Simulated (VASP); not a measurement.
A run of VASP 6.6.1 is set up as follows.

Contents of INCAR:

```
  PREC = Accurate
  ENCUT = 520
  EDIFF = 1E-6
  ISMEAR = 0
  SIGMA = 0.1
  LREAL = F
  LASPH = T
  NELM = 80
  ALGO = Normal
  ISIF = 2
  LWAVE = F
  LCHARG = F
  GGA = PE
  NBANDS = 25
```

File KPOINTS:

```
Automatic mesh
0
Gamma
  4 4 4
```

POSCAR

```
BeS5
1.0
    5.3532323200      0.0000000000      0.0000000000
    0.0000000000      5.3532323200      0.0000000000
    0.0000000000      0.0000000000      4.3267026800
Be S
1 5
Direct
    0.5000000000      0.5000000000      0.0000000000
    0.5000000000      0.5000000000      0.5000000000
    0.2386429600      0.2386429600      0.0000000000
    0.7613570400      0.7613570400      0.0000000000
    0.7613570400      0.2386429600      0.0000000000
    0.2386429600      0.7613570400      0.0000000000
```

Potentials or basis: VASP PAW PBE potentials, release 64 (Be, S).

Run with:

```sh
$ cat potpaw_PBE.64/Be/POTCAR potpaw_PBE.64/S/POTCAR > POTCAR
$ mpirun -np 1 vasp_std > vasp.out
```

Q: Predict the band gap on the k mesh.

A: Zero (bands 16 and 17 overlap by 2.27 eV).

Q: Estimate the pressure.

A: 4.0 GPa.

Stress tensor (GPa, compression positive):
```
4.16 0.00 0.00
0.00 4.16 0.00
0.00 0.00 3.83
```

Caveat: the k points lie up to 0.36 Å⁻¹ apart, too coarse for converged energies and pressures of a metal; forces of over 1 eV/Å act on the atoms, so gaps and moduli don't describe the material at rest.

The PBE single point behind this (6 atoms in its input) took 59 s of wall time on one MPI rank of Intel Xeon 6975P-C (Granite Rapids). The host was shared, so the time is rough.
